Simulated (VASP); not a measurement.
# GaWS2N (an interface model) in VASP: single point with HSE06

Aim: the single point of GaWS2N (an interface model) with HSE06.

Everything below comes from runs of VASP 6.6.1. Logs are shortened: lines on timing, memory, paths and dates and some standing lists are left out, and cuts for length are marked.

**1. The cell of the first run**

The cell holds layers of an interface, 5 atoms: a = 3.174 Å, b = 3.174 Å, c = 21.340 Å, α = 90.00°, β = 90.00°, γ = 120.00°.

**2. Single point, HSE06**

File POSCAR:

```
GaWS2N
1.0
    3.1740549763      0.0000000000      0.0000000000
   -1.5870274881      2.7488122425      0.0000000000
    0.0000000000      0.0000000000     21.3400000000
S W Ga N
2 1 1 1
Direct
    0.6666666667      0.3333333333      0.3524547213
    0.6666666667      0.3333333333      0.4987881092
    0.3333333333      0.6666666667      0.4256225753
    0.3333333333      0.6666666667      0.6473977007
    0.0000000000      0.0000000000      0.6479018420
```

File INCAR.step1:

```
PREC = Accurate
ENCUT = 520
EDIFF = 1E-5
ISMEAR = 0
SIGMA = 0.04
LREAL = F
LASPH = T
NELM = 120
ALGO = Normal
ISIF = 2
LWAVE = T
LDIPOL = T
IDIPOL = 3
DIPOL = 0.5 0.5 0.514
GGA = PE
NBANDS = 30
GGA_COMPAT = F
NELMDL = -8
```

File INCAR.step2:

```
PREC = Accurate
ENCUT = 520
EDIFF = 1E-6
ISMEAR = 0
SIGMA = 0.04
LREAL = F
LASPH = T
NELM = 120
ALGO = Normal
ISIF = 2
LWAVE = F
LCHARG = T
LDIPOL = T
IDIPOL = 3
DIPOL = 0.5 0.5 0.514
GGA = PE
LHFCALC = T
HFSCREEN = 0.2079
PRECFOCK = Normal
LELF = T
LVHAR = T
LVACPOTAV = T
ISTART = 1
NBANDS = 30
GGA_COMPAT = F
```

File KPOINTS:

```
Automatic mesh
0
Gamma
  6 6 1
```

Potentials or basis: VASP PAW PBE potentials, release 64 (S, W_sv, Ga_d, N).

On the command line:

```
> cat potpaw_PBE.64/S/POTCAR potpaw_PBE.64/W_sv/POTCAR potpaw_PBE.64/Ga_d/POTCAR potpaw_PBE.64/N/POTCAR > POTCAR
> cp INCAR.step1 INCAR
> mpirun -np 1 vasp_std > vasp.out
> cp INCAR.step2 INCAR
> mpirun -np 1 vasp_std > vasp.out
```

OUTCAR:

```text
PREC = Accurate
   ENCUT = 520
   EDIFF = 1E-6
   ISMEAR = 0
   LREAL = F
   LASPH = T
   NELM = 120
   ISIF = 2
   GGA = PE
   LHFCALC = T
   HFSCREEN = 0.2079
   PRECFOCK = Normal
   ISTART = 1

 ion  position               nearest neighbor table
   1  0.667  0.333  0.352-   3 2.41   3 2.41   3 2.41
   2  0.667  0.333  0.499-   3 2.41   3 2.41   3 2.41
   3  0.333  0.667  0.426-   2 2.41   2 2.41   2 2.41   1 2.41   1 2.41   1 2.41
   4  0.333  0.667  0.647-   5 1.83   5 1.83   5 1.83
   5  0.000  0.000  0.648-   4 1.83   4 1.83   4 1.83

  LATTYP: Found a hexagonal cell.
 ALAT       =     3.1740549763
 C/A-ratio  =     6.7232609893

  Lattice vectors:

 A1 = (   3.1740549763,   0.0000000000,   0.0000000000)
 A2 = (  -1.5870274881,   2.7488122425,   0.0000000000)
 A3 = (   0.0000000000,   0.0000000000,  21.3400000000)

Analysis of symmetry for initial positions (statically):
=====================================================================
 Subroutine PRICEL returns:
 Original cell was already a primitive cell.

 Routine SETGRP: Setting up the symmetry group for a
 hexagonal supercell.

 Subroutine GETGRP returns: Found  6 space group operations
 (whereof  6 operations were pure point group operations)
 out of a pool of 24 trial point group operations.

The static configuration has the point symmetry C_3v.

Analysis of symmetry for dynamics (positions and initial velocities):
=====================================================================
 Subroutine PRICEL returns:
 Original cell was already a primitive cell.

 Routine SETGRP: Setting up the symmetry group for a
 hexagonal supercell.

 Subroutine GETGRP returns: Found  6 space group operations
 (whereof  6 operations were pure point group operations)
 out of a pool of 24 trial point group operations.

The dynamic configuration has the point symmetry C_3v.

 Subroutine INISYM returns: Found  6 space group operations
 (whereof  6 operations are pure point group operations),
 and found     1 'primitive' translations

----------------------------------------------------------------------------------------

                                     Primitive cell

  volume of cell :     186.1890

  direct lattice vectors                    reciprocal lattice vectors
     3.174054976  0.000000000  0.000000000     0.315054404  0.181896745  0.000000000
    -1.587027488  2.748812243  0.000000000     0.000000000  0.363793490  0.000000000
     0.000000000  0.000000000 21.340000000     0.000000000  0.000000000  0.046860356

  length of vectors
     3.174054976  3.174054976 21.340000000     0.363793490  0.363793490  0.046860356

  position of ions in fractional coordinates (direct lattice)
     0.666666667  0.333333333  0.352454721
     0.666666667  0.333333333  0.498788109
     0.333333333  0.666666667  0.425622575
     0.333333333  0.666666667  0.647397701
     0.000000000  0.000000000  0.647901842

  ion indices of the primitive-cell ions
   primitive index   ion index
                 1           1
                 2           2
                 3           3
                 4           4
                 5           5

----------------------------------------------------------------------------------------

 KPOINTS: Automatic mesh

Automatic generation of k-mesh.
 Grid dimensions read from file:
 generate k-points for:    6    6    1

 Generating k-lattice:

  Cartesian coordinates                     Fractional coordinates (reciprocal lattice)
     0.052509067  0.030316124  0.000000000     0.166666667  0.000000000  0.000000000
     0.000000000  0.060632248  0.000000000     0.000000000  0.166666667  0.000000000
     0.000000000  0.000000000  0.046860356     0.000000000  0.000000000  1.000000000

  Length of vectors
     0.060632248  0.060632248  0.046860356

  Shift w.r.t. Gamma in fractional coordinates (k-lattice)
     0.000000000  0.000000000  0.000000000

 Subroutine IBZKPT returns following result:
 ===========================================

 Found      7 irreducible k-points:

 Following reciprocal coordinates:
            Coordinates               Weight
  0.000000  0.000000  0.000000      1.000000
  0.166667  0.000000  0.000000      6.000000
  0.333333  0.000000  0.000000      6.000000
  0.500000  0.000000  0.000000      3.000000
  0.166667  0.166667  0.000000      6.000000
  0.333333  0.166667  0.000000     12.000000
  0.333333  0.333333  0.000000      2.000000
   k-points           NKPTS =      7   k-points in BZ     NKDIM =     36   number of bands    NBANDS=     30
   number of dos      NEDOS =    301   number of ions     NIONS =      5
   total plane-waves  NPLWV =  92160
   dimension x,y,z NGX =    24 NGY =   24 NGZ =  160
   dimension x,y,z NGXF=    48 NGYF=   48 NGZF=  320
   ions per type =               2   1   1   1
   NGX,Y,Z   is equivalent  to a cutoff of  12.57, 12.57, 12.46 a.u.
   NGXF,Y,Z  is equivalent  to a cutoff of  25.14, 25.14, 24.93 a.u.
 SYSTEM =  unknown system
   PREC   = accura    normal or accurate (medium, high low for compatibility)
   ISTART =      1    job   : 0-new  1-cont  2-samecut
   ICHARG =      0    charge: 1-file 2-atom 10-const
   ISPIN  =      1    spin polarized calculation?
   LNONCOLLINEAR =      F non collinear calculations
   LSORBIT =      F    spin-orbit coupling
   LASPH  =      T    aspherical Exc in radial PAW
   ENCUT  =  520.0 eV  38.22 Ry    6.18 a.u.   5.90  5.90 39.68*2*pi/ulx,y,z
   NELM   =    120;   NELMIN=  2; NELMDL=  0     # of ELM steps
   EDIFF  = 0.1E-05   stopping-criterion for ELM
   LREAL  =      F    real-space projection
   EDIFFG = 0.1E-04   stopping-criterion for IOM
   NSW    =      0    number of steps for IOM
   IBRION =     -1    ionic relax: 0-MD 1-quasi-New 2-CG
   NFREE  =      0    steps in history (QN), initial steepest desc. (CG)
   ISIF   =      2    stress and relaxation
   ISYM   =      3    0-nonsym 1-usesym 2-fastsym
   POTIM  = 0.5000    time-step for ionic-motion
   TEBEG  =    0.0;   TEEND  =   0.0 temperature during run
   PSTRESS=    0.0 pullay stress
   NELECT =      44.0000    total number of electrons
   NUPDOWN=      -1.0000    fix difference up-down
   EMIN   =  10.00;   EMAX   =-10.00  energy-range for DOS
   EFERMI =   0.00;   METHOD = LEGACY
   ISMEAR =     0;   SIGMA  =   0.04  broadening in eV -4-tet -1-fermi 0-gaus
   EFERMI_NEDOS =   21; number of points for ismear=-14 and -15
   IALGO  =     38    algorithm
   IMIX   =      1    mixing-type and parameters
     AMIX     =   0.40;   BMIX     =  1.00
     AMIX_MAG =   1.60;   BMIX_MAG =  1.00
  volume/ion in A,a.u.               =      37.24       251.29
  Fermi-wavevector in a.u.,A,eV,Ry     =   1.012141  1.912669 13.938212  1.024430
  Thomas-Fermi vector in A             =   2.145233
   LORBIT       =      0    0 simple, 1 ext, 2 COOP (PROOUT), +10 PAW based schemes
   GGA     = PE    functional components
   LHFCALC =     T    Hartree Fock is set to
   PRECFOCK=normal    Normal, Fast or Accurate (Low or Medium for compatibility)
   ENCUT4O =  -1.0   cutoff for four orbital integrals eV
   NKREDX  =     1    reduce k-point grid by
   NKREDY  =     1    reduce k-point grid by
   NKREDZ  =     1    reduce k-point grid by
   AEXX    =    0.2500 exact exchange contribution
   HFSCREEN=    0.2079 screening length (either q_TF or 0.3 A-1)
   HFSCREENC=   0.2079 screening length for correlation (either q_TF or 0.3 A-1)
   ENCUTFOCK=  -1.0 apply spherical cutoff to Coloumb kernel
   IVDW    =     0    specifies the selected vdW correction
   LEPSILON=     F    determine dielectric tensor
   LRPA    =     F    only Hartree local field effects (RPA)
 non-spin polarized calculation
 Gauss-broadening in eV      SIGMA  =   0.04
  energy-cutoff  :      520.00
  volume of cell :      186.19
 maximum number of plane-waves:      5040
 NGX is ok and might be reduce to    24
  NGX = 18; NGY = 18; NGZ =126

 number of electron      44.0000000 magnetization

 dipolmoment           0.000000      0.000000     -0.008089 electrons x Angstroem

 Free energy of the ion-electron system (eV)
  ---------------------------------------------------
  ext. energy  EPLUGINS =         0.00000000
  ---------------------------------------------------
  free energy    TOTEN  =       -42.05761822 eV

  energy without entropy =      -42.05761822  energy(sigma->0) =      -42.05761822

 E-fermi :  -0.6997     XC(G=0):  -4.3757

 val. band max:       -1.1329537331   @ k =   0.3333   0.3333   0.0000
 cond. band min:       1.0866277582   @ k =   0.3333   0.3333   0.0000
 fundamental gap:      2.2195814913
 Fermi energy:        -0.6997292727

 k-point     1 :       0.0000    0.0000    0.0000
  band No.  band energies     occupation
      1     -79.2508      2.00000
      2     -42.0430      2.00000
      3     -41.8393      2.00000
      4     -41.8393      2.00000
      5     -18.3536      2.00000
      6     -17.7125      2.00000
[... 22 lines left out ...]
     29       4.7272      0.00000
     30       5.1311      0.00000

 k-point     2 :       0.1667    0.0000    0.0000
  band No.  band energies     occupation
      1     -79.2451      2.00000
      2     -42.0236      2.00000
      3     -41.9481      2.00000
      4     -41.8645      2.00000
      5     -18.1684      2.00000
      6     -17.2243      2.00000
[... 22 lines left out ...]
     29       5.4398      0.00000
     30       6.1231      0.00000

 k-point     3 :       0.3333    0.0000    0.0000
  band No.  band energies     occupation
      1     -79.2337      2.00000
      2     -42.1604      2.00000
      3     -41.9843      2.00000
      4     -41.9146      2.00000
      5     -17.8841      2.00000
      6     -16.6071      2.00000
[... 22 lines left out ...]
     29       6.3815      0.00000
     30       6.7156      0.00000

 k-point     4 :       0.5000    0.0000    0.0000
  band No.  band energies     occupation
      1     -79.2281      2.00000
      2     -42.2642      2.00000
      3     -41.9645      2.00000
      4     -41.9395      2.00000
      5     -17.7957      2.00000
      6     -16.5581      2.00000
[... 22 lines left out ...]
     29       5.7886      0.00000
     30       7.3818      0.00000

 k-point     5 :       0.1667    0.1667    0.0000
  band No.  band energies     occupation
      1     -79.2366      2.00000
      2     -42.0877      2.00000
      3     -41.9942      2.00000
      4     -41.9227      2.00000
      5     -17.9353      2.00000
      6     -16.6513      2.00000
[... 22 lines left out ...]
     29       6.2494      0.00000
     30       6.8100      0.00000

 k-point     6 :       0.3333    0.1667    0.0000
  band No.  band energies     occupation
      1     -79.2281      2.00000
      2     -42.2103      2.00000
      3     -41.9949      2.00000
      4     -41.9647      2.00000
      5     -17.7682      2.00000
      6     -16.6054      2.00000
[... 22 lines left out ...]
     29       6.8734      0.00000
     30       7.8206      0.00000

 k-point     7 :       0.3333    0.3333    0.0000
  band No.  band energies     occupation
      1     -79.2252      2.00000
      2     -42.1474      2.00000
      3     -42.1234      2.00000
      4     -41.9549      2.00000
      5     -17.7030      2.00000
      6     -16.6160      2.00000
[... 22 lines left out ...]
     29       6.7699      0.00000
     30       8.0160      0.00000

------------------------ aborting loop because EDIFF is reached ----------------------------------------

  FORCE on cell =-STRESS in cart. coord.  units (eV):
  Direction    XX          YY          ZZ          XY          YZ          ZX
  --------------------------------------------------------------------------------------
  -------------------------------------------------------------------------------------
  Total       -0.5784725     -0.5784725     -0.3805897     -0.0000000     -0.0000000      0.0000000
  in kB       -4.9778219     -4.9778219     -3.2750179     -0.0000000     -0.0000000      0.0000000
  external PRESSURE =      -4.4102205 kB  Pullay stress =       0.0000000 kB

 VOLUME and BASIS-vectors are now :
 -----------------------------------------------------------------------------
  energy-cutoff  :      520.00
  volume of cell :      186.19
      direct lattice vectors                 reciprocal lattice vectors
     3.174054976  0.000000000  0.000000000     0.315054404  0.181896745  0.000000000
    -1.587027488  2.748812243  0.000000000     0.000000000  0.363793490  0.000000000
     0.000000000  0.000000000 21.340000000     0.000000000  0.000000000  0.046860356

 POSITION                                       TOTAL-FORCE (eV/Angst)
 -----------------------------------------------------------------------------------
      1.58703      0.91627      7.52138        -0.000000      0.000000      0.240933
      1.58703      0.91627     10.64414         0.000000      0.000000     -0.345482
     -0.00000      1.83254      9.08279        -0.000000     -0.000000     -0.017540
     -0.00000      1.83254     13.81547        -0.000000     -0.000000      0.090828
      0.00000      0.00000     13.82623        -0.000000     -0.000000      0.031261
 -----------------------------------------------------------------------------------
    total drift:                               -0.000008      0.000005      0.002778

  FREE ENERGIE OF THE ION-ELECTRON SYSTEM (eV)
  ---------------------------------------------------
  free  energy   TOTEN  =       -42.0576182187 eV

  energy  without entropy=      -42.0576182187  energy(sigma->0) =      -42.05761822

 vacuum level on the upper side and lower side of the slab         4.741         4.899
```

It took 69 min on 1 thread of Intel Xeon Platinum 8375C at 2.90GHz (Ice Lake), shared host; peak memory 0.48 GiB.

What came out:

- Free energy: -42.0576 eV
- Largest force: 0.345 eV/Å
- Band gap on the k mesh: 2.22 eV

Forces on the atoms (eV/Å):
```
S    0.000  0.000  0.241
S    0.000  0.000 -0.345
W    0.000  0.000 -0.018
Ga   0.000  0.000  0.091
N    0.000  0.000  0.031
```

Levels at points of the mesh, in eV from the valence-band top:
```csv
k point,band 18,band 19,band 20,band 21,band 22,band 23,band 24,band 25,band 26,band 27
"(0.00, 0.00, 0.00)",-1.97,-1.97,-0.36,-0.36,-0.08,3.53,3.53,3.67,3.67,3.90
"(0.50, 0.00, 0.00)",-2.70,-2.35,-1.65,-1.28,-0.52,3.48,3.95,4.55,5.59,5.66
```

Caveat: the PAW data sets were made with another functional, which shifts forces and pressure a little; spin-orbit coupling is left out, which moves the levels of the heavy elements.
